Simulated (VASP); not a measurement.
# Cu (Fm-3m) in VASP: single point with r2SCAN+rVV10

Aim: the single point of Cu with r2SCAN+rVV10.

Everything below comes from runs of VASP 6.6.1. Logs are shortened: lines on timing, memory, paths and dates and some standing lists are left out, and cuts for length are marked.

### 1 The cell of the first run

Symmetry: Fm-3m, No. 225, cubic system. Conventional cell: a = 3.564 Å, b = 3.564 Å, c = 3.564 Å, α = 90.00°, β = 90.00°, γ = 90.00°. Cu (site symmetry m-3m) has 12 Cu at 2.52 Å within 3.3 Å.

### 2 Single point, r2SCAN+rVV10

File POSCAR:

```
Cu
1.0
    0.0000000000      1.7817979468      1.7817979468
    1.7817979468      0.0000000000      1.7817979468
    1.7817979468      1.7817979468      0.0000000000
Cu
1
Direct
    0.0000000000      0.0000000000      0.0000000000
```

File INCAR.step1:

```
SYSTEM = Cu
  PREC = Accurate
  ENCUT = 660
  ISMEAR = 0
  SIGMA = 0.1
  LREAL = .FALSE.
  LASPH = .TRUE.
  NELM = 120
  NBANDS = 12
  GGA = PE
  ALGO = Normal
  EDIFF = 1E-5
  LWAVE = .TRUE.
  LCHARG = .FALSE.
  GGA_COMPAT = .FALSE.
```

File INCAR.step2:

```
SYSTEM = Cu
  PREC = Accurate
  ENCUT = 660
  EDIFF = 1E-6
  ISMEAR = 0
  SIGMA = 0.1
  LREAL = .FALSE.
  LASPH = .TRUE.
  NELM = 120
  ALGO = Normal
  ISIF = 2
  LWAVE = .FALSE.
  LCHARG = .FALSE.
  METAGGA = R2SCAN
  LMIXTAU = .TRUE.
  LUSE_VDW = .TRUE.
  IVDW_NL = 2
  BPARAM = 11.95
  CPARAM = 0.0093
  NBANDS = 12
  ISTART = 1
  GGA_COMPAT = .FALSE.
```

File KPOINTS:

```
regular mesh
0
G
  20 20 20
  0 0 0
```

Potentials or basis: VASP PAW PBE potentials, release 64 (Cu).

Run with:

```sh
> cat potpaw_PBE.64/Cu/POTCAR > POTCAR
> cp INCAR.step1 INCAR
> mpirun -np 1 vasp_std > vasp.out
> cp INCAR.step2 INCAR
> mpirun -np 1 vasp_std > vasp.out
```

OUTCAR:

```text
SYSTEM = Cu
   PREC = Accurate
   ENCUT = 660
   EDIFF = 1E-6
   ISMEAR = 0
   LREAL = .FALSE.
   LASPH = .TRUE.
   NELM = 120
   ISIF = 2
   METAGGA = R2SCAN
   IVDW_NL = 2
   BPARAM = 11.95
   ISTART = 1

 ion  position               nearest neighbor table
   1  0.000  0.000  0.000-

  LATTYP: Found a face centered cubic cell.
 ALAT       =     3.5635958936

  Lattice vectors:

 A1 = (   0.0000000000,   1.7817979468,   1.7817979468)
 A2 = (   1.7817979468,   0.0000000000,   1.7817979468)
 A3 = (   1.7817979468,   1.7817979468,   0.0000000000)

Analysis of symmetry for initial positions (statically):
=====================================================================
 Subroutine PRICEL returns:
 Original cell was already a primitive cell.

 Routine SETGRP: Setting up the symmetry group for a
 face centered cubic supercell.

 Subroutine GETGRP returns: Found 48 space group operations
 (whereof 48 operations were pure point group operations)
 out of a pool of 48 trial point group operations.

The static configuration has the point symmetry O_h .

Analysis of symmetry for dynamics (positions and initial velocities):
=====================================================================
 Subroutine PRICEL returns:
 Original cell was already a primitive cell.

 Routine SETGRP: Setting up the symmetry group for a
 face centered cubic supercell.

 Subroutine GETGRP returns: Found 48 space group operations
 (whereof 48 operations were pure point group operations)
 out of a pool of 48 trial point group operations.

The dynamic configuration has the point symmetry O_h .

 Subroutine INISYM returns: Found 48 space group operations
 (whereof 48 operations are pure point group operations),
 and found     1 'primitive' translations

----------------------------------------------------------------------------------------

                                     Primitive cell

  volume of cell :      11.3137

  direct lattice vectors                    reciprocal lattice vectors
     0.000000000  1.781797947  1.781797947    -0.280615432  0.280615432  0.280615432
     1.781797947  0.000000000  1.781797947     0.280615432 -0.280615432  0.280615432
     1.781797947  1.781797947  0.000000000     0.280615432  0.280615432 -0.280615432

  length of vectors
     2.519842822  2.519842822  2.519842822     0.486040185  0.486040185  0.486040185

  position of ions in fractional coordinates (direct lattice)
     0.000000000  0.000000000  0.000000000

  ion indices of the primitive-cell ions
   primitive index   ion index
                 1           1

----------------------------------------------------------------------------------------

 KPOINTS: regular mesh

Automatic generation of k-mesh.
 Grid dimensions read from file:
 generate k-points for:   20   20   20

 Generating k-lattice:

  Cartesian coordinates                     Fractional coordinates (reciprocal lattice)
    -0.014030772  0.014030772  0.014030772     0.050000000  0.000000000  0.000000000
     0.014030772 -0.014030772  0.014030772     0.000000000  0.050000000  0.000000000
     0.014030772  0.014030772 -0.014030772     0.000000000  0.000000000  0.050000000

  Length of vectors
     0.024302009  0.024302009  0.024302009

  Shift w.r.t. Gamma in fractional coordinates (k-lattice)
     0.000000000  0.000000000  0.000000000

 Subroutine IBZKPT returns following result:
 ===========================================

 Found    256 irreducible k-points:

 Following reciprocal coordinates:
            Coordinates               Weight
  0.000000  0.000000  0.000000      1.000000
  0.050000  0.000000  0.000000      8.000000
  0.100000  0.000000  0.000000      8.000000
  0.150000  0.000000  0.000000      8.000000
  0.200000  0.000000  0.000000      8.000000
  0.250000  0.000000  0.000000      8.000000
[... 16 lines left out ...]
 -0.400000  0.050000  0.000000     24.000000
 -0.350000  0.050000  0.000000     24.000000
 [... further k-points ...]
   k-points           NKPTS =    256   k-points in BZ     NKDIM =    256   number of bands    NBANDS=     12
   number of dos      NEDOS =    301   number of ions     NIONS =      1
   total plane-waves  NPLWV =  13824
   dimension x,y,z NGX =    24 NGY =   24 NGZ =   24
   dimension x,y,z NGXF=    48 NGYF=   48 NGZF=   48
   ions per type =               1
   NGX,Y,Z   is equivalent  to a cutoff of  15.83, 15.83, 15.83 a.u.
   NGXF,Y,Z  is equivalent  to a cutoff of  31.67, 31.67, 31.67 a.u.
 SYSTEM =  Cu
   PREC   = accura    normal or accurate (medium, high low for compatibility)
   ISTART =      1    job   : 0-new  1-cont  2-samecut
   ICHARG =      0    charge: 1-file 2-atom 10-const
   ISPIN  =      1    spin polarized calculation?
   LNONCOLLINEAR =      F non collinear calculations
   LSORBIT =      F    spin-orbit coupling
   LASPH  =      T    aspherical Exc in radial PAW
   ENCUT  =  660.0 eV  48.51 Ry    6.96 a.u.   5.28  5.28  5.28*2*pi/ulx,y,z
   NELM   =    120;   NELMIN=  2; NELMDL=  0     # of ELM steps
   EDIFF  = 0.1E-05   stopping-criterion for ELM
   LREAL  =      F    real-space projection
   EDIFFG = 0.1E-04   stopping-criterion for IOM
   NSW    =      0    number of steps for IOM
   IBRION =     -1    ionic relax: 0-MD 1-quasi-New 2-CG
   NFREE  =      0    steps in history (QN), initial steepest desc. (CG)
   ISIF   =      2    stress and relaxation
   ISYM   =      2    0-nonsym 1-usesym 2-fastsym
   POTIM  = 0.5000    time-step for ionic-motion
   TEBEG  =    0.0;   TEEND  =   0.0 temperature during run
   PSTRESS=    0.0 pullay stress
   NELECT =      11.0000    total number of electrons
   NUPDOWN=      -1.0000    fix difference up-down
   EMIN   =  10.00;   EMAX   =-10.00  energy-range for DOS
   EFERMI =   0.00;   METHOD = LEGACY
   ISMEAR =     0;   SIGMA  =   0.10  broadening in eV -4-tet -1-fermi 0-gaus
   EFERMI_NEDOS =   21; number of points for ismear=-14 and -15
   IALGO  =     38    algorithm
   IMIX   =      4    mixing-type and parameters
     AMIX     =   0.40;   BMIX     =  1.00
     AMIX_MAG =   1.60;   BMIX_MAG =  1.00
  volume/ion in A,a.u.               =      11.31        76.35
  Fermi-wavevector in a.u.,A,eV,Ry     =   1.621825  3.064804 35.787618  2.630316
  Thomas-Fermi vector in A             =   2.715538
   LORBIT       =      0    0 simple, 1 ext, 2 COOP (PROOUT), +10 PAW based schemes
   METAGGA = R2SCAN    functional components
   LHFCALC =     F    Hartree Fock is set to
   AEXX    =    0.0000 exact exchange contribution
   IVDW_NL    =     2    kernel type
   BPARAM     =11.9500
   IVDW    =     0    specifies the selected vdW correction
   LEPSILON=     F    determine dielectric tensor
   LRPA    =     F    only Hartree local field effects (RPA)
 non-spin polarized calculation
 Gauss-broadening in eV      SIGMA  =   0.10
  energy-cutoff  :      660.00
  volume of cell :       11.31
 maximum number of plane-waves:       448
 NGX is ok and might be reduce to    24

 number of electron      11.0000001 magnetization

 Free energy of the ion-electron system (eV)
  ---------------------------------------------------
  ext. energy  EPLUGINS =         0.00000000
  ---------------------------------------------------
  free energy    TOTEN  =       -10.53911504 eV

  energy without entropy =      -10.53793472  energy(sigma->0) =      -10.53852488

 E-fermi :   7.8860     XC(G=0): -14.0640

 val. band max:        7.8424309769   @ k =   0.4500   0.3000   0.0000
 cond. band min:       7.8873496843   @ k =   0.5000   0.2500   0.1000
 fundamental gap:      0.0449187074
 Fermi energy:         7.8859757976

 k-point     1 :       0.0000    0.0000    0.0000
  band No.  band energies     occupation
      1      -2.1090      2.00000
      2       4.6522      2.00000
      3       4.6522      2.00000
      4       4.6522      2.00000
      5       5.5261      2.00000
      6       5.5261      2.00000
      7      31.6469      0.00000
      8      35.0246      0.00000
      9      35.0246      0.00000
     10      35.0246      0.00000
     11      37.4512      0.00000
     12      37.4512      0.00000

 k-point     2 :       0.0500    0.0000    0.0000
  band No.  band energies     occupation
      1      -2.0112      2.00000
      2       4.6302      2.00000
      3       4.6711      2.00000
      4       4.6711      2.00000
      5       5.5183      2.00000
      6       5.5183      2.00000
      7      31.1951      0.00000
      8      33.6124      0.00000
      9      34.6804      0.00000
     10      34.6804      0.00000
     11      37.9287      0.00000
     12      37.9287      0.00000

 k-point     3 :       0.1000    0.0000    0.0000
  band No.  band energies     occupation
      1      -1.7207      2.00000
      2       4.5694      2.00000
      3       4.7217      2.00000
      4       4.7217      2.00000
      5       5.5011      2.00000
      6       5.5011      2.00000
      7      29.2690      0.00000
      8      32.6849      0.00000
      9      34.0356      0.00000
     10      34.0356      0.00000
     11      38.9329      0.00000
     12      38.9329      0.00000

 k-point     4 :       0.1500    0.0000    0.0000
  band No.  band energies     occupation
      1      -1.2465      2.00000
      2       4.4846      2.00000
      3       4.7834      2.00000
      4       4.7834      2.00000
      5       5.4935      2.00000
      6       5.4935      2.00000
      7      26.6129      0.00000
      8      32.3581      0.00000
      9      33.4048      0.00000
     10      33.4048      0.00000
     11      39.4247      0.00000
     12      39.8546      0.00000

 k-point     5 :       0.2000    0.0000    0.0000
  band No.  band energies     occupation
      1      -0.6071      2.00000
      2       4.4016      2.00000
      3       4.8226      2.00000
      4       4.8226      2.00000
      5       5.5266      2.00000
      6       5.5266      2.00000
      7      23.8984      0.00000
      8      32.0384      0.00000
      9      32.8673      0.00000
     10      32.8673      0.00000
     11      39.4416      0.00000
     12      39.5177      0.00000
[... 228 lines left out ...]
      1       2.4779      2.00000
      2       4.5660      2.00000
      3       4.6352      2.00000
      4       5.7509      2.00000
      5       6.1554      2.00000
      6       7.1500      2.00000
      7      12.2193      0.00000
      8      29.4309      0.00000
      9      30.8892      0.00000
     10      31.0575      0.00000
     11      35.5720      0.00000
     12      35.7546      0.00000

 k-point    22 :      -0.4500    0.0500    0.0000
  band No.  band energies     occupation
      1       2.4606      2.00000
      2       4.5750      2.00000
      3       4.6356      2.00000
      4       5.7285      2.00000
      5       6.1156      2.00000
      6       7.0297      2.00000
      7      12.4600      0.00000
      8      29.2127      0.00000
      9      30.9760      0.00000
     10      31.4323      0.00000
     11      35.1567      0.00000
     12      36.0318      0.00000

 k-point    23 :      -0.4000    0.0500    0.0000
  band No.  band energies     occupation
      1       2.3157      2.00000
      2       4.6107      2.00000
      3       4.6620      2.00000
      4       5.3937      2.00000
      5       6.0188      2.00000
      6       6.5097      2.00000
      7      13.8482      0.00000
      8      29.0690      0.00000
      9      31.1537      0.00000
     10      32.1366      0.00000
     11      34.9496      0.00000
     12      36.4385      0.00000

 k-point    24 :      -0.3500    0.0500    0.0000
  band No.  band energies     occupation
      1       1.9510      2.00000
      2       4.6671      2.00000
      3       4.7108      2.00000
      4       4.8349      2.00000
      5       5.8781      2.00000
      6       6.1841      2.00000
      7      15.7962      0.00000
      8      29.0392      0.00000
      9      31.5339      0.00000
     10      32.9217      0.00000
     11      35.0187      0.00000
     12      36.9241      0.00000

 [... further k-points ...]

------------------------ aborting loop because EDIFF is reached ----------------------------------------

  FORCE on cell =-STRESS in cart. coord.  units (eV):
  Direction    XX          YY          ZZ          XY          YZ          ZX
  --------------------------------------------------------------------------------------
  -------------------------------------------------------------------------------------
  Total        0.0352215      0.0352215      0.0352215      0.0000000     -0.0000000     -0.0000000
  in kB        4.9878437      4.9878437      4.9878437      0.0000000     -0.0000000     -0.0000000
  external PRESSURE =       4.9878437 kB  Pullay stress =       0.0000000 kB

 VOLUME and BASIS-vectors are now :
 -----------------------------------------------------------------------------
  energy-cutoff  :      660.00
  volume of cell :       11.31
      direct lattice vectors                 reciprocal lattice vectors
     0.000000000  1.781797947  1.781797947    -0.280615432  0.280615432  0.280615432
     1.781797947  0.000000000  1.781797947     0.280615432 -0.280615432  0.280615432
     1.781797947  1.781797947  0.000000000     0.280615432  0.280615432 -0.280615432

 POSITION                                       TOTAL-FORCE (eV/Angst)
 -----------------------------------------------------------------------------------
      0.00000      0.00000      0.00000         0.000000      0.000000      0.000000
 -----------------------------------------------------------------------------------
    total drift:                               -0.000000      0.000000     -0.000000

  FREE ENERGIE OF THE ION-ELECTRON SYSTEM (eV)
  ---------------------------------------------------
  free  energy   TOTEN  =       -10.5391150420 eV

  energy  without entropy=      -10.5379347232  energy(sigma->0) =      -10.53852488
```

Run time: 3.7 min. Hardware: 1 thread of Intel Xeon 8481C, shared host; peak memory 0.25 GiB.

What came out:

```yaml
Free_energy: -10.5391 eV
Pressure: 0.5 GPa
Band_gap_on_the_k_mesh: zero (an odd number of electrons rules out a gap without spin polarisation)
```

Levels at points of the mesh, in eV from the Fermi level:
| k point | band 2 | band 3 | band 4 | band 5 | band 6 | band 7 | band 8 | band 9 | band 10 | band 11 |
| --- | --- | --- | --- | --- | --- | --- | --- | --- | --- | --- |
| (0.00, 0.00, 0.00) | -3.23 | -3.23 | -3.23 | -2.36 | -2.36 | 23.76 | 27.14 | 27.14 | 27.14 | 29.57 |
| (0.50, 0.00, 0.00) | -3.28 | -3.28 | -1.73 | -1.73 | -1.16 | 4.23 | 22.24 | 23.87 | 23.87 | 26.72 |
| (0.50, 0.50, 0.00) | -4.78 | -1.77 | -1.57 | -1.57 | 1.57 | 7.77 | 14.13 | 14.13 | 18.60 | 21.92 |

Caveat: the PAW data sets were made with another functional, which shifts forces and pressure a little.

The gap in the log of VASP goes by the Fermi energy; the results here count the filled bands.